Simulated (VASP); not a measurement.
Here is a VASP 6.6.1 calculation.

File INCAR:

```
PREC     = Accurate       # precision mode
ENCUT    = 600            # plane-wave cutoff, eV
EDIFF    = 1E-8           # SCF threshold, eV
ISMEAR   = 0              # smearing method
SIGMA    = 0.01           # smearing width, eV
LREAL    = F              # projectors in reciprocal space
LASPH    = T              # aspherical terms in the spheres
NELM     = 80             # most SCF steps
ALGO     = Normal         # electronic algorithm
ISIF     = 3              # what is computed and relaxed
LWAVE    = F              # write WAVECAR
LCHARG   = F              # write CHGCAR
GGA      = PS             # functional
IBRION   = 6              # ionic algorithm
NFREE    = 2            
POTIM    = 0.015          # step
NSW      = 1              # ionic steps
```

Contents of KPOINTS:

```
regular mesh
0
Gamma
  8 8 8
```

File POSCAR:

```
CaSe
1.0
    0.0000000000      2.7509506442      2.7509506442
    2.7509506442      0.0000000000      2.7509506442
    2.7509506442      2.7509506442      0.0000000000
Ca Se
1 1
Direct
    0.0000000000      0.0000000000      0.0000000000
    0.5000000000      0.5000000000      0.5000000000
```

Potentials or basis: VASP PAW PBE potentials, release 64 (Ca_sv, Se).

Launch:

```bash
$ cat potpaw_PBE.64/Ca_sv/POTCAR potpaw_PBE.64/Se/POTCAR > POTCAR
$ mpirun -np 1 vasp_std > vasp.out
```

(1) What does it give for the elastic constants C11, C12, C44?

(2) What does it give for the Voigt bulk modulus?

(3) Predict the highest phonon frequency at Γ, LO-TO splitting left out.

Answers

(1) 267, 32, 27 GPa.

(2) 110 GPa.

(3) 261 cm⁻¹.

Note on the elastic constants: the cell is under a pressure of 15.4 GPa, the mean of the first three numbers on the first "in kB" line of OUTCAR. By convention, VASP's IBRION = 6 tables give the curvature of the energy in logarithmic strain, while the moduli and stability follow from the slopes of stress against strain. In a stressed cell the two differ by the pressure in the nine constants of the upper-left block (C11, C12, …, C33). So 15.4 GPa was added to those nine, and the others, such as C44, are unchanged. That makes C11 267 GPa in place of 251, and the Voigt bulk modulus 110 GPa in place of 95.

Caveat: the cell is under stress, which shifts elastic constants; the PAW data sets were made with another functional, which shifts forces and pressure a little.

A run of the PBEsol elastic-constant calculation behind this (2 atoms in its input) needed 5.4 min (wall time) on one MPI rank of AMD EPYC 9R45 (Zen 5). The host was shared, so the time is rough.
